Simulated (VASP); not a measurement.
A run of VASP 6.6.1 is set up as follows.

INCAR

```
SYSTEM = FeCo3
  PREC = Accurate
  ENCUT = 520
  EDIFF = 1E-6
  ISMEAR = 0
  SIGMA = 0.1
  LREAL = .FALSE.
  LASPH = .TRUE.
  NELM = 150
  ALGO = Normal
  ISIF = 2
  LWAVE = .FALSE.
  LCHARG = .TRUE.
  ISPIN = 2
  MAGMOM = 2.67 1.82 1.88 1.82
  LORBIT = 11
  LMAXMIX = 4
  GGA = PS
  LELF = .TRUE.
  LVHAR = .TRUE.
  NBANDS = 30
```

The input KPOINTS:

```
regular mesh
0
G
  16 16 6
  0 0 0
```

Contents of POSCAR:

```
FeCo3
1.0
    2.3872775138      0.0000000000      0.0000000000
    0.0000000000      2.3872775138      0.0000000000
    0.0000000000      0.0000000000      6.7834378598
Fe Co
1 3
Direct
    0.0000000000      0.0000000000      0.0000000000
    0.5000000000      0.5000000000      0.7464180517
    0.0000000000      0.0000000000      0.5000000000
    0.5000000000      0.5000000000      0.2535819483
```

Potentials or basis: VASP PAW PBE potentials, release 64 (Fe, Co).

Run with:

```sh
$ cat potpaw_PBE.64/Fe/POTCAR potpaw_PBE.64/Co/POTCAR > POTCAR
$ mpirun -np 1 vasp_std > vasp.out
```

(1) What does it give for the largest force?

(2) Estimate the pressure.

(3) What does it give for the net moment?

## Answers

(1) 0.379 eV/Å.

(2) 8.8 GPa.

(3) 2.26 μB per cell.

Caveat: the cell stands under pressure; the PAW data sets were made with another functional, which shifts forces and pressure a little.

Run time: the PBEsol single point behind this (4 atoms in its input) took 13 min of wall time on one MPI rank of Intel Xeon 8481C. The host was shared with other jobs.
